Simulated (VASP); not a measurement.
Here is a VASP 6.6.1 calculation.

Contents of POSCAR:

```
Lu
1.0
    3.4814566877      0.0000000000      0.0000000000
   -1.7407283438      3.0150299337      0.0000000000
    0.0000000000      0.0000000000      5.4278289094
Lu
2
Direct
    0.6666666667      0.3333333333      0.7500000000
    0.3333333333      0.6666666667      0.2500000000
```

INCAR.step1

```
SYSTEM = Lu
PREC     = Accurate       ! precision mode
ENCUT    = 520            ! plane-wave cutoff, eV
ISMEAR   = -1             ! smearing method
SIGMA    = 0.05           ! smearing width, eV
LREAL    = .False.        ! projectors in reciprocal space
LASPH    = .True.         ! aspherical terms in the spheres
NELM     = 80             ! most SCF steps
NBANDS   = 32             ! bands
GGA      = PE             ! functional
ALGO     = Normal         ! electronic algorithm
EDIFF    = 1E-4           ! SCF threshold, eV
LWAVE    = .True.         ! write WAVECAR
LCHARG   = .False.        ! write CHGCAR
```

Contents of INCAR.step2:

```
SYSTEM = Lu
PREC     = Accurate       ! precision mode
ENCUT    = 520            ! plane-wave cutoff, eV
EDIFF    = 1E-7           ! SCF threshold, eV
ISMEAR   = -1             ! smearing method
SIGMA    = 0.05           ! smearing width, eV
LREAL    = .False.        ! projectors in reciprocal space
LASPH    = .True.         ! aspherical terms in the spheres
NELM     = 80             ! most SCF steps
ALGO     = Normal         ! electronic algorithm
ISIF     = 2              ! what is computed and relaxed
LWAVE    = .False.        ! write WAVECAR
LCHARG   = .True.         ! write CHGCAR
METAGGA  = R2SCAN         ! meta-GGA
LMIXTAU  = .True.       
IVDW     = 12             ! dispersion correction
VDW_S6   = 1.0          
VDW_S8   = 0.78981345   
VDW_A1   = 0.49484001   
VDW_A2   = 5.73083694   
LELF     = .True.         ! ELF
LVHAR    = .True.       
NBANDS   = 32             ! bands
ISTART   = 1
```

File KPOINTS:

```
regular mesh
0
Gamma
  9 9 5
  0 0 0
```

Potentials or basis: VASP PAW PBE potentials, release 64 (Lu).

Launch:

```sh
$ cat potpaw_PBE.64/Lu/POTCAR > POTCAR
$ cp INCAR.step1 INCAR
$ mpirun -np 1 vasp_std > vasp.out
$ cp INCAR.step2 INCAR
$ mpirun -np 1 vasp_std > vasp.out
```

Question: Estimate the pressure.

Answer: 0.3 GPa.

Question: What does it give for the dispersion energy per atom?

Answer: -0.172 eV.

Question: Predict the band gap on the k mesh.

Answer: Zero (bands 25 and 26 overlap by 1.68 eV).

Caveat: the PAW data sets were made with another functional, which shifts forces and pressure a little; spin-orbit coupling is left out, which moves the levels of the heavy elements.

Run time: the r2SCAN+D3(BJ) single point behind this (2 atoms in its input) needed 4.8 min of wall time on one MPI rank of Intel Xeon 8481C. The host was shared with other jobs.
